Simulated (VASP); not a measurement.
Here is a VASP 6.6.1 calculation.

Contents of INCAR:

```
SYSTEM = KLiCl2
PREC = Accurate
ENCUT = 750
EDIFF = 1E-6
ISMEAR = -1
SIGMA = 0.02
LREAL = .FALSE.
LASPH = .TRUE.
NELM = 120
ALGO = Normal
ISIF = 2
LWAVE = .FALSE.
LCHARG = .FALSE.
GGA = PE
NBANDS = 21
GGA_COMPAT = .FALSE.
```

File KPOINTS:

```
regular mesh
0
G
  8 8 8
  0 0 0
```

POSCAR

```
KLiCl2
1.0
    1.9059611226      1.1004071672      6.8179679529
   -1.9059611226      1.1004071672      6.8179679529
    0.0000000000     -2.2008143344      6.8179679529
Li K Cl
1 1 2
Direct
    1.0000000000      0.0000000000      0.0000000000
    0.5000000000      0.5000000000      0.5000000000
    0.2660051187      0.2660051187      0.2660051187
    0.7339948813      0.7339948813      0.7339948813
```

Potentials or basis: VASP PAW PBE potentials, release 64 (Li_sv, K_sv, Cl).

Run with:

```console
$ cat potpaw_PBE.64/Li_sv/POTCAR potpaw_PBE.64/K_sv/POTCAR potpaw_PBE.64/Cl/POTCAR > POTCAR
$ mpirun -np 1 vasp_std > vasp.out
```

Task: Estimate the largest force.

Result: 0.045 eV/Å.

Task: Predict the band gap on the k mesh.

Result: 5.48 eV.

Task: What does it give for the pressure?

Result: 3.2 GPa.

Stress tensor (GPa, compression positive):
```
3.49 0.00 0.00
0.00 3.49 0.00
0.00 0.00 2.64
```

Caveat: the cell differs from its parent crystal (biaxial xy strain -4.2%); the cell stands under pressure. A k mesh can miss the band edges.

Timing: the PBE single point behind this (4 atoms in its input) took 19 min of wall time on one MPI rank of virtual AMD Turin. The host was shared with other jobs, which can slow a run.
